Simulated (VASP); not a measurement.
Crystal: Mg.

```xyz
2
Lattice="3.2093 0.0000 0.0000 -1.6046 2.7793 0.0000 0.0000 0.0000 5.2103" Properties=species:S:1:pos:R:3 pbc="T T T"
Mg    0.0000    1.8529    1.3026
Mg    1.6046    0.9264    3.9077
```

- Program: VASP 6.6.1
- Task: relaxation of cell and atoms
- Functional: LDA
- Potentials or basis: VASP PAW LDA potentials, release 64 (Mg)
- Cutoff: 600 eV
- k mesh: 11 × 11 × 6
- Occupations: fermi-dirac, width 0.1 eV
- Spin: no spin polarisation

At the start: pressure -2.8 GPa; volume 23.24 Å³/atom.

How do energy, volume and symmetry change on relaxing?

Over 3 steps the energy falls by 17.1 meV/atom and the volume is 21.45 Å³/atom (-7.7 %); space group P6_3/mmc (No. 194, to 0.1 Å) before and after.

The path:
```
step  energy change (eV)  largest force (eV/Å)  pressure (GPa)  volume (Å³)
   1              0.0000                0.0000           -2.83        46.47
   2             -0.0318                0.0000           -0.83        43.77
   3             -0.0342                0.0000           -0.04        42.90
```

Final structure:
```cif
data_structure
_symmetry_space_group_name_H-M 'P 1'
_symmetry_Int_Tables_number 1
_cell_length_a 3.1245
_cell_length_b 3.1245
_cell_length_c 5.0741
_cell_angle_alpha 90.000
_cell_angle_beta 90.000
_cell_angle_gamma 120.000
_cell_volume 42.90
loop_
_atom_site_label
_atom_site_type_symbol
_atom_site_fract_x
_atom_site_fract_y
_atom_site_fract_z
_atom_site_occupancy
Mg1 Mg 0.33333 0.66667 0.25000 1
Mg2 Mg 0.66667 0.33333 0.75000 1
```

The LDA cell relaxation behind this (2 atoms in its input) took 37 s of wall time on one MPI rank of Intel Xeon 8481C. The command was `mpirun -np 1 vasp_std > vasp.out`. The host was shared, so the time is rough.
